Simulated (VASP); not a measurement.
Crystal: NaB4.

```
CELL_PARAMETERS angstrom
4.09320 0.00000 0.00000
0.00000 4.09320 0.00000
0.00000 0.00000 3.49408
ATOMIC_POSITIONS crystal
Na 0.00000 0.00000 0.53852
B 0.21303 0.50000 0.78834
B 0.78697 0.50000 0.78834
B 0.50000 0.21303 0.78834
B 0.50000 0.78697 0.78834
```

The cell was generated, and may not be a known phase.

- Program: VASP 6.6.1
- Task: relaxation of cell and atoms
- Functional: PBE
- Potentials or basis: VASP PAW PBE potentials, release 64 (Na_pv, B)
- Cutoff: 500 eV
- k mesh: 4 × 4 × 5
- Occupations: gaussian, width 0.2 eV
- Spin: no spin polarisation

At the start: pressure 10.5 GPa; volume 11.71 Å³/atom.

**Question.** Where does the relaxation end?

**Answer.** Over 9 steps the energy falls by 184.3 meV/atom and the volume is 12.44 Å³/atom (+6.3 %); space group P4mm (No. 99, to 0.1 Å) before, P4/mmm (No. 123, to 0.1 Å).

The path:
```csv
step,energy change (eV),largest force (eV/Å),pressure (GPa),volume (Å³)
1,0.0000,1.8887,10.49,58.54
2,-0.2326,1.1177,-5.61,65.25
3,-0.2636,1.2949,-2.04,63.38
4,-0.3962,1.1454,-2.05,63.38
5,-0.5744,1.2419,-0.93,63.38
6,-0.6486,1.1100,-1.13,63.24
7,-0.8239,0.6591,-1.32,62.80
8,-0.9010,0.4181,0.90,61.90
9,-0.9213,0.0245,-0.26,62.21
```

Final structure:
```cif
data_structure
_symmetry_space_group_name_H-M 'P 1'
_symmetry_Int_Tables_number 1
_cell_length_a 4.1112
_cell_length_b 4.1112
_cell_length_c 3.6810
_cell_angle_alpha 90.000
_cell_angle_beta 90.000
_cell_angle_gamma 90.000
_cell_volume 62.21
loop_
_atom_site_label
_atom_site_type_symbol
_atom_site_fract_x
_atom_site_fract_y
_atom_site_fract_z
_atom_site_occupancy
Na1 Na 0.00000 0.00000 0.34123 1
B1 B 0.20771 0.50000 0.83766 1
B2 B 0.79229 0.50000 0.83766 1
B3 B 0.50000 0.20771 0.83766 1
B4 B 0.50000 0.79229 0.83766 1
```

Caveat: the k points lie up to 0.38 Å⁻¹ apart in the final cell, too coarse for converged energies and pressures of a metal; an odd number of electrons without spin polarisation forces a metal; a magnetic or distorted state may lie lower.

Time and hardware: the PBE cell relaxation behind this (5 atoms in its input) took 2.3 min of wall time on one MPI rank of Intel Xeon 8259CL. The command was `mpirun -np 1 vasp_std > vasp.out`. The host was shared with other jobs, which can slow a run.
